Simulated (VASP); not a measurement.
# CoSn (P6/mmm) in VASP: notebook

CoSn is run at these levels: PBE; tasks: single point.

Everything below comes from runs of VASP 6.6.1. Logs are shortened: lines on timing, memory, paths and dates and some standing lists are left out, and cuts for length are marked.

## Step 1: The cell of the first run

The structure is hexagonal, space group P6/mmm (No. 191). The conventional cell has a = 5.246 Å, b = 5.246 Å, c = 4.188 Å, α = 90.00°, β = 90.00°, γ = 120.00°. Co (site symmetry mmm) has 6 Sn at 2.58 to 2.62 Å and 4 Co at 2.62 Å within 3.4 Å. Sn (site symmetry -6m2) has 6 Co at 2.58 Å and 3 Sn at 3.03 Å within 3.4 Å. Within 3.5 Å of Sn (site symmetry 6/mmm) lie 6 Co at 2.62 Å.

## Step 2: Single point, PBE, collinear spin, ferromagnetic start

Input file INCAR:

```
PREC = Accurate
ENCUT = 600
EDIFF = 1E-6
ISMEAR = 0
SIGMA = 0.15
LREAL = F
LASPH = T
NELM = 200
ALGO = Normal
ISIF = 2
LWAVE = F
LCHARG = T
ISPIN = 2
MAGMOM = 1.24 1.24 1.24 0.01 0.01 0.04
LORBIT = 11
NUPDOWN = 3.6
LMAXMIX = 4
GGA = PE
LELF = T
LVHAR = T
NBANDS = 48
GGA_COMPAT = F
```

Input file KPOINTS:

```
regular mesh
0
Gamma
  5 5 5
```

Input file POSCAR:

```
CoSn
1.0
    5.2460399300      0.0000000000      0.0000000000
   -2.6230199600      4.5432038500      0.0000000000
    0.0000000000      0.0000000000      4.1875903000
Co Sn
3 3
Direct
    0.0000000000      0.5000000000      0.0000000000
    0.5000000000      0.5000000000      0.0000000000
    0.5000000000      0.0000000000      0.0000000000
    0.6666666700      0.3333333300      0.5000000000
    0.3333333300      0.6666666700      0.5000000000
    0.0000000000      0.0000000000      0.0000000000
```

Potentials or basis: VASP PAW PBE potentials, release 64 (Co, Sn_d).

Launch:

```console
$ cat potpaw_PBE.64/Co/POTCAR potpaw_PBE.64/Sn_d/POTCAR > POTCAR
$ mpirun -np 1 vasp_std > vasp.out
```

OUTCAR:

```text
PREC = Accurate
   ENCUT = 600
   EDIFF = 1E-6
   ISMEAR = 0
   LREAL = F
   LASPH = T
   NELM = 200
   ISIF = 2
   ISPIN = 2
   LORBIT = 11
   NUPDOWN = 3.6
   GGA = PE

 ion  position               nearest neighbor table
   1  0.000  0.500  0.000-   4 2.58   5 2.58   4 2.58   5 2.58   6 2.62   6 2.62   2 2.62   2 2.62
                             3 2.62   3 2.62
   2  0.500  0.500  0.000-   4 2.58   5 2.58   4 2.58   5 2.58   3 2.62   3 2.62   1 2.62   1 2.62
                             6 2.62   6 2.62
   3  0.500  0.000  0.000-   4 2.58   5 2.58   4 2.58   5 2.58   2 2.62   2 2.62   6 2.62   6 2.62
                             1 2.62   1 2.62
   4  0.667  0.333  0.500-   3 2.58   3 2.58   1 2.58   1 2.58   2 2.58   2 2.58   5 3.03   5 3.03
                             5 3.03   6 3.68   6 3.68   6 3.68   6 3.68   6 3.68   6 3.68
   5  0.333  0.667  0.500-   3 2.58   3 2.58   1 2.58   1 2.58   2 2.58   2 2.58   4 3.03   4 3.03
                             4 3.03   6 3.68   6 3.68   6 3.68   6 3.68   6 3.68   6 3.68
   6  0.000  0.000  0.000-   1 2.62   1 2.62   3 2.62   3 2.62   2 2.62   2 2.62   5 3.68   4 3.68
                             5 3.68   4 3.68   4 3.68   4 3.68   5 3.68   5 3.68   4 3.68   5 3.68

  LATTYP: Found a hexagonal cell.
 ALAT       =     5.2460399300
 C/A-ratio  =     0.7982383581

  Lattice vectors:

 A1 = (   5.2460399300,   0.0000000000,   0.0000000000)
 A2 = (  -2.6230199600,   4.5432038500,   0.0000000000)
 A3 = (   0.0000000000,   0.0000000000,   4.1875903000)

Analysis of symmetry for initial positions (statically):
=====================================================================
 Subroutine PRICEL returns:
 Original cell was already a primitive cell.

 Routine SETGRP: Setting up the symmetry group for a
 hexagonal supercell.

 Subroutine GETGRP returns: Found 24 space group operations
 (whereof 24 operations were pure point group operations)
 out of a pool of 24 trial point group operations.

The static configuration has the point symmetry D_6h.

Analysis of symmetry for dynamics (positions and initial velocities):
=====================================================================
 Subroutine PRICEL returns:
 Original cell was already a primitive cell.

 Routine SETGRP: Setting up the symmetry group for a
 hexagonal supercell.

 Subroutine GETGRP returns: Found 24 space group operations
 (whereof 24 operations were pure point group operations)
 out of a pool of 24 trial point group operations.

The dynamic configuration has the point symmetry D_6h.

Analysis of structural, dynamic, and magnetic symmetry:
=====================================================================
 Subroutine PRICEL returns:
 Original cell was already a primitive cell.

 Routine SETGRP: Setting up the symmetry group for a
 hexagonal supercell.

 Subroutine GETGRP returns: Found 24 space group operations
 (whereof 24 operations were pure point group operations)
 out of a pool of 24 trial point group operations.

The overall configuration has the point symmetry D_6h.

 Subroutine INISYM returns: Found 24 space group operations
 (whereof 24 operations are pure point group operations),
 and found     1 'primitive' translations

----------------------------------------------------------------------------------------

                                     Primitive cell

  volume of cell :      99.8063

  direct lattice vectors                    reciprocal lattice vectors
     5.246039930  0.000000000  0.000000000     0.190619975  0.110054494  0.000000000
    -2.623019960  4.543203850  0.000000000     0.000000000  0.220108988  0.000000000
     0.000000000  0.000000000  4.187590300     0.000000000  0.000000000  0.238800821

  length of vectors
     5.246039930  5.246039929  4.187590300     0.220108988  0.220108988  0.238800821

  position of ions in fractional coordinates (direct lattice)
     0.000000000  0.500000000  0.000000000
     0.500000000  0.500000000  0.000000000
     0.500000000  0.000000000  0.000000000
     0.666666670  0.333333330  0.500000000
     0.333333330  0.666666670  0.500000000
     0.000000000  0.000000000  0.000000000

  ion indices of the primitive-cell ions
   primitive index   ion index
                 1           1
                 2           2
                 3           3
                 4           4
                 5           5
                 6           6

----------------------------------------------------------------------------------------

 KPOINTS: regular mesh

Automatic generation of k-mesh.
 Grid dimensions read from file:
 generate k-points for:    5    5    5

 Generating k-lattice:

  Cartesian coordinates                     Fractional coordinates (reciprocal lattice)
     0.038123995  0.022010899  0.000000000     0.200000000  0.000000000  0.000000000
     0.000000000  0.044021798  0.000000000     0.000000000  0.200000000  0.000000000
     0.000000000  0.000000000  0.047760164     0.000000000  0.000000000  0.200000000

  Length of vectors
     0.044021798  0.044021798  0.047760164

  Shift w.r.t. Gamma in fractional coordinates (k-lattice)
     0.000000000  0.000000000  0.000000000

 Subroutine IBZKPT returns following result:
 ===========================================

 Found     15 irreducible k-points:

 Following reciprocal coordinates:
            Coordinates               Weight
  0.000000  0.000000  0.000000      1.000000
  0.200000 -0.000000  0.000000      6.000000
  0.400000 -0.000000  0.000000      6.000000
  0.200000  0.200000  0.000000      6.000000
  0.400000  0.200000  0.000000      6.000000
  0.000000  0.000000  0.200000      2.000000
  0.200000 -0.000000  0.200000     12.000000
  0.400000 -0.000000  0.200000     12.000000
  0.200000  0.200000  0.200000     12.000000
  0.400000  0.200000  0.200000     12.000000
  0.000000  0.000000  0.400000      2.000000
  0.200000 -0.000000  0.400000     12.000000
  0.400000 -0.000000  0.400000     12.000000
  0.200000  0.200000  0.400000     12.000000
  0.400000  0.200000  0.400000     12.000000
   k-points           NKPTS =     15   k-points in BZ     NKDIM =     15   number of bands    NBANDS=     48
   number of dos      NEDOS =    301   number of ions     NIONS =      6
   total plane-waves  NPLWV =  63504
   dimension x,y,z NGX =    42 NGY =   42 NGZ =   36
   dimension x,y,z NGXF=    84 NGYF=   84 NGZF=   72
   ions per type =               3   3
   NGX,Y,Z   is equivalent  to a cutoff of  13.31, 13.31, 14.29 a.u.
   NGXF,Y,Z  is equivalent  to a cutoff of  26.62, 26.62, 28.58 a.u.
 SYSTEM =  unknown system
   PREC   = accura    normal or accurate (medium, high low for compatibility)
   ISTART =      0    job   : 0-new  1-cont  2-samecut
   ICHARG =      2    charge: 1-file 2-atom 10-const
   ISPIN  =      2    spin polarized calculation?
   LNONCOLLINEAR =      F non collinear calculations
   LSORBIT =      F    spin-orbit coupling
   LASPH  =      T    aspherical Exc in radial PAW
   ENCUT  =  600.0 eV  44.10 Ry    6.64 a.u.  10.48 10.48  8.36*2*pi/ulx,y,z
   NELM   =    200;   NELMIN=  2; NELMDL= -5     # of ELM steps
   EDIFF  = 0.1E-05   stopping-criterion for ELM
   LREAL  =      F    real-space projection
   EDIFFG = 0.1E-04   stopping-criterion for IOM
   NSW    =      0    number of steps for IOM
   IBRION =     -1    ionic relax: 0-MD 1-quasi-New 2-CG
   NFREE  =      0    steps in history (QN), initial steepest desc. (CG)
   ISIF   =      2    stress and relaxation
   ISYM   =      2    0-nonsym 1-usesym 2-fastsym
   POTIM  = 0.5000    time-step for ionic-motion
   TEBEG  =    0.0;   TEEND  =   0.0 temperature during run
   PSTRESS=    0.0 pullay stress
   NELECT =      69.0000    total number of electrons
   NUPDOWN=       3.6000    fix difference up-down
   EMIN   =  10.00;   EMAX   =-10.00  energy-range for DOS
   EFERMI =   0.00;   METHOD = LEGACY
   ISMEAR =     0;   SIGMA  =   0.15  broadening in eV -4-tet -1-fermi 0-gaus
   EFERMI_NEDOS =   21; number of points for ismear=-14 and -15
   IALGO  =     38    algorithm
   IMIX   =      4    mixing-type and parameters
     AMIX     =   0.40;   BMIX     =  1.00
     AMIX_MAG =   1.60;   BMIX_MAG =  1.00
  volume/ion in A,a.u.               =      16.63       112.25
  Fermi-wavevector in a.u.,A,eV,Ry     =   1.447567  2.735504 28.510312  2.095449
  Thomas-Fermi vector in A             =   2.565507
   LORBIT       =     11    0 simple, 1 ext, 2 COOP (PROOUT), +10 PAW based schemes
   GGA     = PE    functional components
   LHFCALC =     F    Hartree Fock is set to
   AEXX    =    0.0000 exact exchange contribution
   IVDW    =     0    specifies the selected vdW correction
   LEPSILON=     F    determine dielectric tensor
   LRPA    =     F    only Hartree local field effects (RPA)
 spin polarized calculation
 Gauss-broadening in eV      SIGMA  =   0.15
  energy-cutoff  :      600.00
  volume of cell :       99.81
 maximum number of plane-waves:      3377
 NGX is ok and might be reduce to    42

 number of electron      69.0000021 magnetization       3.5999978

 Free energy of the ion-electron system (eV)
  ---------------------------------------------------
  ext. energy  EPLUGINS =         0.00000000
  ---------------------------------------------------
  free energy    TOTEN  =       -32.55597666 eV

  energy without entropy =      -32.44834454  energy(sigma->0) =      -32.50216060

 E-fermi :  10.0735     XC(G=0): -11.8716

 val. band max:       10.6506134100   @ k =   0.2000  -0.0000   0.0000
 cond. band min:      10.0826823804   @ k =   0.4000  -0.0000   0.4000
 fundamental gap:     -0.5679310296
 Fermi energy:        10.6738998792

 spin component 1

 k-point     1 :       0.0000    0.0000    0.0000
  band No.  band energies     occupation
      1     -11.2272      1.00000
      2     -11.1567      1.00000
      3     -11.1567      1.00000
      4     -11.1284      1.00000
      5     -11.1284      1.00000
      6     -11.0825      1.00000
[... 38 lines left out ...]
     45      16.7335      0.00000
     46      16.8213      0.00000
[... 644 lines left out ...]
      5     -11.1182      1.00000
      6     -11.1119      1.00000
[... 38 lines left out ...]
     45      18.5932      0.00000
     46      19.4838      0.00000
 Fermi energy:        10.0735060750

 spin component 2

 k-point     1 :       0.0000    0.0000    0.0000
  band No.  band energies     occupation
      1     -11.1874      1.00000
      2     -11.1451      1.00000
      3     -11.1450      1.00000
      4     -11.1070      1.00000
      5     -11.1070      1.00000
      6     -11.0797      1.00000
[... 38 lines left out ...]
     45      16.8643      0.00000
     46      17.2404      0.00000
[... 644 lines left out ...]
      5     -11.1016      1.00000
      6     -11.0987      1.00000
[... 38 lines left out ...]
     45      18.8369      0.00000
     46      19.6993      0.00000
 [bands above 46 left out]

------------------------ aborting loop because EDIFF is reached ----------------------------------------

  FORCE on cell =-STRESS in cart. coord.  units (eV):
  Direction    XX          YY          ZZ          XY          YZ          ZX
  --------------------------------------------------------------------------------------
  -------------------------------------------------------------------------------------
  Total        4.1774733      4.1774733      6.0856472      0.0000000      0.0000000      0.0000000
  in kB       67.0604190     67.0604190     97.6920797      0.0000001      0.0000000      0.0000000
  external PRESSURE =      77.2709726 kB  Pullay stress =       0.0000000 kB

 VOLUME and BASIS-vectors are now :
 -----------------------------------------------------------------------------
  energy-cutoff  :      600.00
  volume of cell :       99.81
      direct lattice vectors                 reciprocal lattice vectors
     5.246039930  0.000000000  0.000000000     0.190619975  0.110054494  0.000000000
    -2.623019960  4.543203850  0.000000000     0.000000000  0.220108988  0.000000000
     0.000000000  0.000000000  4.187590300     0.000000000  0.000000000  0.238800821

 POSITION                                       TOTAL-FORCE (eV/Angst)
 -----------------------------------------------------------------------------------
     -1.31151      2.27160      0.00000        -0.000000      0.000000      0.000000
      1.31151      2.27160      0.00000        -0.000000      0.000000      0.000000
      2.62302      0.00000      0.00000         0.000000      0.000000      0.000000
      2.62302      1.51440      2.09380        -0.000000     -0.000000      0.000000
     -0.00000      3.02880      2.09380         0.000000      0.000000     -0.000000
      0.00000      0.00000      0.00000        -0.000000      0.000000      0.000000
 -----------------------------------------------------------------------------------
    total drift:                                0.000000      0.000000     -0.000000

  FREE ENERGIE OF THE ION-ELECTRON SYSTEM (eV)
  ---------------------------------------------------
  free  energy   TOTEN  =       -32.5559766609 eV

  energy  without entropy=      -32.4483445387  energy(sigma->0) =      -32.50216060

 total charge

# of ion       s       p       d       tot
------------------------------------------
    1        0.409   0.487   7.435   8.331
    2        0.409   0.487   7.435   8.331
    3        0.409   0.487   7.435   8.331
    4        1.132   1.285  10.073  12.490
    5        1.132   1.285  10.073  12.490
    6        1.164   1.161  10.030  12.355
--------------------------------------------------
tot          4.656   5.191  52.483  62.330

 magnetization (x)

# of ion       s       p       d       tot
------------------------------------------
    1        0.004   0.011   1.101   1.116
    2        0.004   0.011   1.101   1.116
    3        0.004   0.011   1.101   1.116
    4        0.006   0.009   0.002   0.017
    5        0.006   0.009   0.002   0.017
    6        0.019   0.026   0.005   0.051
--------------------------------------------------
tot          0.044   0.077   3.312   3.433
```

Wall time 6.2 min (1 thread of Oxide Virtual Turin-like, shared host); peak memory 0.32 GiB.

Results:

| Item | Value |
| --- | --- |
| Free energy | -32.5560 eV |
| Pressure | 7.7 GPa |
| Net moment | 3.60 μB per cell |
| Site moments | Co +1.12; Sn +0.02, +0.05 (each value once) μB |
| Valence electrons inside the program's atomic spheres | Co 8.33; Sn 12.49, 12.36 (each value once) |

Caveat: the cell stands under pressure; spin-orbit coupling is left out, which moves the levels of the heavy elements; the total moment is fixed, so each spin has its own Fermi level and the state may be an excited one.

[end of part 1 of 2]
